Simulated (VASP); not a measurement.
# Cs2HfVCl6 (Fm-3m) in VASP: single point with r2SCAN

Aim: the single point of Cs2HfVCl6 with r2SCAN.

Everything below comes from runs of VASP 6.6.1. Logs are shortened: lines on timing, memory, paths and dates and some standing lists are left out, and cuts for length are marked.

### Step 1. The cell of the first run

It takes space group Fm-3m (No. 225, cubic). The conventional cell has a = 10.312 Å, b = 10.312 Å, c = 10.312 Å, α = 90.00°, β = 90.00°, γ = 90.00°. Within 4.8 Å of Cs (site symmetry -43m) lie 12 Cl at 3.65 Å and 4 Hf at 4.47 Å and 4 V at 4.47 Å. Hf (site symmetry m-3m) has 6 Cl at 2.77 Å within 3.7 Å. V (site symmetry m-3m) has 6 Cl at 2.39 Å within 3.2 Å. Cl (site symmetry 4mm) has 1 V at 2.39 Å and 1 Hf at 2.77 Å within 3.2 Å.

### Step 2. Single point, r2SCAN

Input file POSCAR:

```
Cs2HfVCl6
1.0
    0.0000000000      5.1561435400      5.1561435400
    5.1561435400      0.0000000000      5.1561435400
    5.1561435400      5.1561435400      0.0000000000
Cs Hf V Cl
2 1 1 6
Direct
    0.2500000000      0.2500000000      0.2500000000
    0.7500000000      0.7500000000      0.7500000000
    0.5000000000      0.5000000000      0.5000000000
    0.0000000000      0.0000000000      0.0000000000
    0.2313500000      0.7686500000      0.7686500000
    0.7686500000      0.2313500000      0.7686500000
    0.7686500000      0.2313500000      0.2313500000
    0.2313500000      0.7686500000      0.2313500000
    0.7686500000      0.7686500000      0.2313500000
    0.2313500000      0.2313500000      0.7686500000
```

Input file INCAR.step1:

```
PREC = Accurate
ENCUT = 520
ISMEAR = -5
SIGMA = 0.1
LREAL = F
LASPH = T
NELM = 100
LMAXMIX = 4
GGA = PE
ALGO = Normal
EDIFF = 1E-4
LWAVE = T
LCHARG = F
```

Input file INCAR.step2:

```
PREC = Accurate
ENCUT = 520
EDIFF = 1E-7
ISMEAR = -1
SIGMA = 0.1
LREAL = F
LASPH = T
NELM = 100
ALGO = Normal
ISIF = 2
LWAVE = F
LCHARG = F
LMAXMIX = 4
METAGGA = R2SCAN
LMIXTAU = T
LORBIT = 11
ISTART = 1
```

Input file KPOINTS:

```
regular mesh
0
Gamma
  6 6 6
```

Potentials or basis: VASP PAW PBE potentials, release 64 (Cs_sv, Hf_pv, V_sv, Cl).

Launch:

```
cat potpaw_PBE.64/Cs_sv/POTCAR potpaw_PBE.64/Hf_pv/POTCAR potpaw_PBE.64/V_sv/POTCAR potpaw_PBE.64/Cl/POTCAR > POTCAR
cp INCAR.step1 INCAR
mpirun -np 1 vasp_std > vasp.out
cp INCAR.step2 INCAR
mpirun -np 1 vasp_std > vasp.out
```

OUTCAR:

```text
PREC = Accurate
   ENCUT = 520
   EDIFF = 1E-7
   ISMEAR = -1
   LREAL = F
   LASPH = T
   NELM = 100
   ISIF = 2
   METAGGA = R2SCAN
   LORBIT = 11
   ISTART = 1

 ion  position               nearest neighbor table
   1  0.250  0.250  0.250-
   2  0.750  0.750  0.750-
   3  0.500  0.500  0.500-   5 2.77   6 2.77   7 2.77   8 2.77   9 2.77  10 2.77
   4  0.000  0.000  0.000-   5 2.39   6 2.39   7 2.39   8 2.39   9 2.39  10 2.39
   5  0.231  0.769  0.769-   4 2.39   3 2.77
   6  0.769  0.231  0.769-   4 2.39   3 2.77
   7  0.769  0.231  0.231-   4 2.39   3 2.77
   8  0.231  0.769  0.231-   4 2.39   3 2.77
   9  0.769  0.769  0.231-   4 2.39   3 2.77
  10  0.231  0.231  0.769-   4 2.39   3 2.77

  LATTYP: Found a face centered cubic cell.
 ALAT       =    10.3122870800

  Lattice vectors:

 A1 = (   0.0000000000,   5.1561435400,   5.1561435400)
 A2 = (   5.1561435400,   0.0000000000,   5.1561435400)
 A3 = (   5.1561435400,   5.1561435400,   0.0000000000)

Analysis of symmetry for initial positions (statically):
=====================================================================
 Subroutine PRICEL returns:
 Original cell was already a primitive cell.

 Routine SETGRP: Setting up the symmetry group for a
 face centered cubic supercell.

 Subroutine GETGRP returns: Found 48 space group operations
 (whereof 48 operations were pure point group operations)
 out of a pool of 48 trial point group operations.

The static configuration has the point symmetry O_h .

Analysis of symmetry for dynamics (positions and initial velocities):
=====================================================================
 Subroutine PRICEL returns:
 Original cell was already a primitive cell.

 Routine SETGRP: Setting up the symmetry group for a
 face centered cubic supercell.

 Subroutine GETGRP returns: Found 48 space group operations
 (whereof 48 operations were pure point group operations)
 out of a pool of 48 trial point group operations.

The dynamic configuration has the point symmetry O_h .

 Subroutine INISYM returns: Found 48 space group operations
 (whereof 48 operations are pure point group operations),
 and found     1 'primitive' translations

----------------------------------------------------------------------------------------

                                     Primitive cell

  volume of cell :     274.1606

  direct lattice vectors                    reciprocal lattice vectors
     0.000000000  5.156143540  5.156143540    -0.096971699  0.096971699  0.096971699
     5.156143540  0.000000000  5.156143540     0.096971699 -0.096971699  0.096971699
     5.156143540  5.156143540  0.000000000     0.096971699  0.096971699 -0.096971699

  length of vectors
     7.291888124  7.291888124  7.291888124     0.167959910  0.167959910  0.167959910

  position of ions in fractional coordinates (direct lattice)
     0.250000000  0.250000000  0.250000000
     0.750000000  0.750000000  0.750000000
     0.500000000  0.500000000  0.500000000
     0.000000000  0.000000000  0.000000000
     0.231350000  0.768650000  0.768650000
     0.768650000  0.231350000  0.768650000
     0.768650000  0.231350000  0.231350000
     0.231350000  0.768650000  0.231350000
     0.768650000  0.768650000  0.231350000
     0.231350000  0.231350000  0.768650000

  ion indices of the primitive-cell ions
   primitive index   ion index
                 1           1
                 2           2
                 3           3
                 4           4
                 5           5
                 6           6
                 7           7
                 8           8
                 9           9
                10          10

----------------------------------------------------------------------------------------

 KPOINTS: regular mesh

Automatic generation of k-mesh.
 Grid dimensions read from file:
 generate k-points for:    6    6    6

 Generating k-lattice:

  Cartesian coordinates                     Fractional coordinates (reciprocal lattice)
    -0.016161950  0.016161950  0.016161950     0.166666667  0.000000000  0.000000000
     0.016161950 -0.016161950  0.016161950     0.000000000  0.166666667  0.000000000
     0.016161950  0.016161950 -0.016161950     0.000000000  0.000000000  0.166666667

  Length of vectors
     0.027993318  0.027993318  0.027993318

  Shift w.r.t. Gamma in fractional coordinates (k-lattice)
     0.000000000  0.000000000  0.000000000

 Subroutine IBZKPT returns following result:
 ===========================================

 Found     16 irreducible k-points:

 Following reciprocal coordinates:
            Coordinates               Weight
  0.000000  0.000000  0.000000      1.000000
  0.166667  0.000000  0.000000      8.000000
  0.333333  0.000000  0.000000      8.000000
  0.500000  0.000000  0.000000      4.000000
  0.166667  0.166667  0.000000      6.000000
  0.333333  0.166667  0.000000     24.000000
[... 8 lines left out ...]
 -0.333333  0.333333  0.166667     24.000000
 -0.333333  0.500000  0.166667     12.000000
   k-points           NKPTS =     16   k-points in BZ     NKDIM =     16   number of bands    NBANDS=     49
   number of dos      NEDOS =    301   number of ions     NIONS =     10
   total plane-waves  NPLWV = 157464
   dimension x,y,z NGX =    54 NGY =   54 NGZ =   54
   dimension x,y,z NGXF=   108 NGYF=  108 NGZF=  108
   ions per type =               2   1   1   6
   NGX,Y,Z   is equivalent  to a cutoff of  12.31, 12.31, 12.31 a.u.
   NGXF,Y,Z  is equivalent  to a cutoff of  24.62, 24.62, 24.62 a.u.
 SYSTEM =  unknown system
   PREC   = accura    normal or accurate (medium, high low for compatibility)
   ISTART =      1    job   : 0-new  1-cont  2-samecut
   ICHARG =      0    charge: 1-file 2-atom 10-const
   ISPIN  =      1    spin polarized calculation?
   LNONCOLLINEAR =      F non collinear calculations
   LSORBIT =      F    spin-orbit coupling
   LASPH  =      T    aspherical Exc in radial PAW
   ENCUT  =  520.0 eV  38.22 Ry    6.18 a.u.  13.56 13.56 13.56*2*pi/ulx,y,z
   NELM   =    100;   NELMIN=  2; NELMDL=  0     # of ELM steps
   EDIFF  = 0.1E-06   stopping-criterion for ELM
   LREAL  =      F    real-space projection
   EDIFFG = 0.1E-05   stopping-criterion for IOM
   NSW    =      0    number of steps for IOM
   IBRION =     -1    ionic relax: 0-MD 1-quasi-New 2-CG
   NFREE  =      0    steps in history (QN), initial steepest desc. (CG)
   ISIF   =      2    stress and relaxation
   ISYM   =      2    0-nonsym 1-usesym 2-fastsym
   POTIM  = 0.5000    time-step for ionic-motion
   TEBEG  =    0.0;   TEEND  =   0.0 temperature during run
   PSTRESS=    0.0 pullay stress
   NELECT =      83.0000    total number of electrons
   NUPDOWN=      -1.0000    fix difference up-down
   EMIN   =  10.00;   EMAX   =-10.00  energy-range for DOS
   EFERMI =   0.00;   METHOD = LEGACY
   ISMEAR =    -1;   SIGMA  =   0.10  broadening in eV -4-tet -1-fermi 0-gaus
   EFERMI_NEDOS =   21; number of points for ismear=-14 and -15
   IALGO  =     38    algorithm
   IMIX   =      4    mixing-type and parameters
     AMIX     =   0.40;   BMIX     =  1.00
     AMIX_MAG =   1.60;   BMIX_MAG =  1.00
  volume/ion in A,a.u.               =      27.42       185.01
  Fermi-wavevector in a.u.,A,eV,Ry     =   1.099257  2.077294 16.440814  1.208366
  Thomas-Fermi vector in A             =   2.235648
   LORBIT       =     11    0 simple, 1 ext, 2 COOP (PROOUT), +10 PAW based schemes
   METAGGA = R2SCAN    functional components
   LHFCALC =     F    Hartree Fock is set to
   AEXX    =    0.0000 exact exchange contribution
   IVDW    =     0    specifies the selected vdW correction
   LEPSILON=     F    determine dielectric tensor
   LRPA    =     F    only Hartree local field effects (RPA)
 non-spin polarized calculation
  energy-cutoff  :      520.00
  volume of cell :      274.16
 maximum number of plane-waves:      7419
   NGX = 27   NGY = 27   NGZ = 27

 number of electron      83.0000007 magnetization

 Free energy of the ion-electron system (eV)
  ---------------------------------------------------
  ext. energy  EPLUGINS =         0.00000000
  ---------------------------------------------------
  free energy    TOTEN  =      -160.57925320 eV

  energy without entropy =     -160.28842058  energy(sigma->0) =     -160.43383689

 E-fermi :   4.6250     XC(G=0):  -9.3108

 val. band max:        4.6178370812   @ k =   0.5000   0.1667   0.0000
 cond. band min:       4.6779384647   @ k =   0.5000   0.3333   0.0000
 fundamental gap:      0.0601013836
 Fermi energy:         4.6250199725

 k-point     1 :       0.0000    0.0000    0.0000
  band No.  band energies     occupation
      1     -62.4968      2.00000
      2     -35.3282      2.00000
      3     -35.3282      2.00000
      4     -35.3281      2.00000
      5     -29.8113      2.00000
      6     -29.8113      2.00000
[... 41 lines left out ...]
     48       5.5454      0.00020
     49       6.9507      0.00000

 k-point     2 :       0.1667    0.0000    0.0000
  band No.  band energies     occupation
      1     -62.4968      2.00000
      2     -35.3282      2.00000
      3     -35.3282      2.00000
      4     -35.3281      2.00000
      5     -29.8113      2.00000
      6     -29.8113      2.00000
[... 720 lines left out ...]
 k-point    16 :      -0.3333    0.5000    0.1667
  band No.  band energies     occupation
      1     -62.4968      2.00000
      2     -35.3282      2.00000
      3     -35.3282      2.00000
      4     -35.3281      2.00000
      5     -29.8113      2.00000
      6     -29.8113      2.00000
[... 41 lines left out ...]
     48       6.1760      0.00000
     49       7.4296      0.00000

------------------------ aborting loop because EDIFF is reached ----------------------------------------

  FORCE on cell =-STRESS in cart. coord.  units (eV):
  Direction    XX          YY          ZZ          XY          YZ          ZX
  --------------------------------------------------------------------------------------
  -------------------------------------------------------------------------------------
  Total       -5.0125935     -5.0125935     -5.0125935      0.0000000      0.0000000      0.0000000
  in kB      -29.2932852    -29.2932852    -29.2932852      0.0000000      0.0000000      0.0000000
  external PRESSURE =     -29.2932852 kB  Pullay stress =       0.0000000 kB

 VOLUME and BASIS-vectors are now :
 -----------------------------------------------------------------------------
  energy-cutoff  :      520.00
  volume of cell :      274.16
      direct lattice vectors                 reciprocal lattice vectors
     0.000000000  5.156143540  5.156143540    -0.096971699  0.096971699  0.096971699
     5.156143540  0.000000000  5.156143540     0.096971699 -0.096971699  0.096971699
     5.156143540  5.156143540  0.000000000     0.096971699  0.096971699 -0.096971699

 POSITION                                       TOTAL-FORCE (eV/Angst)
 -----------------------------------------------------------------------------------
      2.57807      2.57807      2.57807         0.000000      0.000000     -0.000000
      7.73422      7.73422      7.73422         0.000000      0.000000      0.000000
      5.15614      5.15614      5.15614         0.000000      0.000000      0.000000
      0.00000      0.00000      0.00000         0.000000      0.000000      0.000000
      7.92654      5.15614      5.15614        -1.769935      0.000000      0.000000
      5.15614      7.92654      5.15614         0.000000     -1.769935      0.000000
      2.38575      5.15614      5.15614         1.769935      0.000000      0.000000
      5.15614      2.38575      5.15614         0.000000      1.769935      0.000000
      5.15614      5.15614      7.92654         0.000000      0.000000     -1.769935
      5.15614      5.15614      2.38575         0.000000      0.000000      1.769935
 -----------------------------------------------------------------------------------
    total drift:                               -0.000000      0.000000      0.000000

  FREE ENERGIE OF THE ION-ELECTRON SYSTEM (eV)
  ---------------------------------------------------
  free  energy   TOTEN  =      -160.5792532007 eV

  energy  without entropy=     -160.2884205805  energy(sigma->0) =     -160.43383689

 total charge

# of ion       s       p       d       tot
------------------------------------------
    1        1.848   4.720   0.025   6.594
    2        1.848   4.720   0.025   6.594
    3        0.160   6.134   1.504   7.798
    4        2.149   6.126   3.178  11.453
    5        1.596   3.577   0.000   5.173
    6        1.596   3.577   0.000   5.173
    7        1.596   3.577   0.000   5.173
    8        1.596   3.577   0.000   5.173
    9        1.596   3.577   0.000   5.173
   10        1.596   3.577   0.000   5.173
--------------------------------------------------
tot         15.583  43.163   4.732  63.478
```

Wall time 22 min (1 thread of Intel Xeon Platinum 8259CL at 2.50GHz (Skylake/Cascade Lake), shared host); peak memory 0.57 GiB.

Results:

* Free energy: -160.5793 eV
* Pressure: -2.9 GPa
* Largest force: 1.770 eV/Å
* Band gap on the k mesh: zero (an odd number of electrons rules out a gap without spin polarisation)
* Valence electrons inside the program's atomic spheres: Cs 6.59; Hf 7.80; V 11.45; Cl 5.17

Forces in eV/Å, atoms in the order of the input:
```
Cs   0.000  0.000  0.000
Cs   0.000  0.000  0.000
Hf   0.000  0.000  0.000
V    0.000  0.000  0.000
Cl  -1.770  0.000  0.000
Cl   0.000 -1.770  0.000
Cl   1.770  0.000  0.000
Cl   0.000  1.770  0.000
Cl   0.000  0.000 -1.770
Cl   0.000  0.000  1.770
```

Levels at points of the mesh, in eV from the Fermi level:
| k point | band 39 | band 40 | band 41 | band 42 | band 43 | band 44 | band 45 | band 46 |
| --- | --- | --- | --- | --- | --- | --- | --- | --- |
| (0.00, 0.00, 0.00) | -4.67 | -0.83 | -0.83 | -0.83 | 0.62 | 0.62 | 0.80 | 0.80 |
| (0.50, 0.00, 0.00) | -4.91 | -0.12 | -0.04 | -0.04 | 0.07 | 0.14 | 0.14 | 1.68 |
| (0.50, 0.50, 0.00) | -4.69 | -0.78 | 0.10 | 0.10 | 0.36 | 0.36 | 0.39 | 0.62 |

Caveat: the PAW data sets were made with another functional, which shifts forces and pressure a little; spin-orbit coupling is left out, which moves the levels of the heavy elements; an odd number of electrons without spin polarisation forces a metal; a magnetic or distorted state may lie lower; the run has no spin polarisation; semilocal functionals often make such compounds metallic where correlation or magnetic order opens a gap, which also shifts bond lengths. With open d or f shells a metallic result of r2SCAN can be an artefact of self-interaction; +U or a hybrid may open a gap.

The gap in the log of VASP goes by the Fermi energy; the results here count the filled bands.